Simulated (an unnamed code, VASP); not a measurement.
## WC in VASP and in the unnamed code

Contents of POSCAR:

```
WC
1.0
    0.0000000000      2.1926840000      2.1926840000
    2.1926840000      0.0000000000      2.1926840000
    2.1926840000      2.1926840000      0.0000000000
W C
1 1
Direct
    0.0000000000      0.0000000000      0.0000000000
    0.5000000000      0.5000000000      0.5000000000
```

Contents of INCAR.step1:

```
SYSTEM = WC
PREC = Accurate
ENCUT = 1430
ISMEAR = 0
SIGMA = 0.5
LREAL = .False.
LASPH = .True.
NELM = 120
NBANDS = 16
GGA = PE
ALGO = Normal
EDIFF = 1E-5
LWAVE = .True.
LCHARG = .False.
GGA_COMPAT = .False.
```

Contents of INCAR.step2:

```
SYSTEM = WC
PREC = Accurate
ENCUT = 1430
EDIFF = 1E-6
ISMEAR = 0
SIGMA = 0.5
LREAL = .False.
LASPH = .True.
NELM = 120
ALGO = Normal
ISIF = 2
LWAVE = .False.
LCHARG = .True.
METAGGA = R2SCAN
LMIXTAU = .True.
IVDW = 12
VDW_S6 = 1.0
VDW_S8 = 0.78981345
VDW_A1 = 0.49484001
VDW_A2 = 5.73083694
LELF = .True.
LVHAR = .True.
NBANDS = 16
ISTART = 1
GGA_COMPAT = .False.
```

Contents of KPOINTS:

```
Automatic mesh
0
Gamma
  11 11 11
  0 0 0
```

Input for the unnamed code:

```yaml
crystal:
  lattice:
    - [0.0, 2.192684, 2.192684]
    - [2.192684, 0.0, 2.192684]
    - [2.192684, 2.192684, 0.0]
  atoms:
    - { symbol: W, position: [0.0, 0.0, 0.0] }
    - { symbol: C, position: [0.5, 0.5, 0.5] }
basis:
  ecutwfc: 600.0
kpoints:
  mp_grid:
    grid: [11, 11, 11]
hamiltonian:
  xc: r2scan
  dispersion: d3bj
scf:
  convergence:
    dr2_threshold: 1.0e-09
  occupations:
    method: gaussian
    width: 0.5
output:
  stress: true
```

Alike in both runs: task single point; functional r2SCAN; dispersion D3(BJ); k mesh 11 × 11 × 11; occupations gaussian, width 0.5 eV; no spin polarisation.

|  | VASP | unnamed code |
| --- | --- | --- |
| version | VASP 6.6.1 | unnamed code |
| potentials or method | VASP PAW PBE potentials, release 64 (W_sv, C_h), cutoff 1430 eV | plane waves, PAW |
| valence electrons in the cell | 18 | 18 |

```tsv
	VASP	unnamed code	unnamed code less VASP
pressure (GPa)	-6.3	-7.8	-1.52
```

VASP's potentials were made for PBE, not for r2SCAN. The unnamed code's warnings: dispersion damping borrowed, stress scf threshold loose.

Spin-orbit coupling is off throughout.
